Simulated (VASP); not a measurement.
The system is Cu.

```
Cu
1.0
     0.00000    1.78500    1.78500
     1.78500    0.00000    1.78500
     1.78500    1.78500    0.00000
Cu
1
Direct
  0.00000 0.00000 0.00000
```

* Program: VASP 6.6.1
* Task: relaxation of cell and atoms
* Functional: PBEsol
* Dispersion: D3(BJ)
* Potentials or basis: VASP PAW PBE potentials, release 64 (Cu)
* Cutoff: 600 eV
* k mesh: 20 × 20 × 20
* Occupations: gaussian, width 0.1 eV
* Spin: no spin polarisation

At the start: pressure -7.9 GPa; volume 11.37 Å³/atom.

Task: How do energy, volume and symmetry change on relaxing?

Result: Over 3 steps the energy falls by 13.4 meV/atom and the volume is 10.86 Å³/atom (-4.6 %); space group Fm-3m (No. 225, to 0.1 Å) before and after.

The path:
| step | energy change (eV) | largest force (eV/Å) | pressure (GPa) | volume (Å³) |
| --- | --- | --- | --- | --- |
| 1 | 0.0000 | 0.0000 | -7.85 | 11.37 |
| 2 | -0.0054 | 0.0000 | 7.15 | 10.48 |
| 3 | -0.0134 | 0.0000 | -0.03 | 10.86 |

Final structure:
```yaml
crystal:
  lattice:
    - [0.00000, 1.75741, 1.75741]
    - [1.75741, 0.00000, 1.75741]
    - [1.75741, 1.75741, 0.00000]
  atoms:
    - { symbol: Cu, position: [0.00000, 0.00000, 0.00000] }
```

Caveat: the PAW data sets were made with another functional, which shifts forces and pressure a little.

Run time: the PBEsol+D3(BJ) cell relaxation behind this needed 56 s (wall time) on one MPI rank of Intel Xeon 8481C. Launch command: `mpirun -np 1 vasp_std > vasp.out`. The host was shared with other jobs.
